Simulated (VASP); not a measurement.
Input of a VASP 6.6.1 run:

INCAR

```
SYSTEM = Te2Mo
  ALGO = Normal
  DIPOL = 0.5 0.5 0.500
  EDIFF = 1E-6
  ENCUT = 400
  GGA = CA
  GGA_COMPAT = .FALSE.
  IDIPOL = 3
  ISIF = 2
  ISMEAR = 0
  LASPH = .TRUE.
  LCHARG = .FALSE.
  LDIPOL = .TRUE.
  LREAL = .FALSE.
  LWAVE = .FALSE.
  NBANDS = 20
  NELM = 120
  NELMDL = -8
  PREC = Accurate
  SIGMA = 0.02
```

The input KPOINTS:

```
k-points
0
G
  12 12 1
  0 0 0
```

File POSCAR:

```
Te2Mo
1.0
    3.5552932050      0.0000000000      0.0000000000
   -1.7776466030      3.0789742340      0.0000000000
    0.0000000000      0.0000000000     27.2312089920
Te Mo
2 1
Direct
    0.3333333333      0.6666666667      0.4336128540
    0.3333333333      0.6666666667      0.5663871460
    0.6666666667      0.3333333333      0.5000000000
```

Potentials or basis: VASP PAW LDA potentials, release 64 (Te, Mo_sv).

Run with:

```sh
$ cat potpaw_LDA.64/Te/POTCAR potpaw_LDA.64/Mo_sv/POTCAR > POTCAR
$ mpirun -np 1 vasp_std > vasp.out
```

Problem. Estimate the largest force.

Solution. 0.580 eV/Å.

Problem. Estimate the band gap on the k mesh.

Solution. 1.07 eV.

Forces in eV/Å, atoms in the order of the input:
```
Te   0.000  0.000  0.580
Te   0.000  0.000 -0.580
Mo   0.000  0.000  0.000
```

Caveat: spin-orbit coupling is left out, which moves the levels of the heavy elements.

The LDA single point behind this (3 atoms in its input) took 83 s (wall time) on one MPI rank of Intel Xeon 8481C. The host was shared with other jobs, which can slow a run.
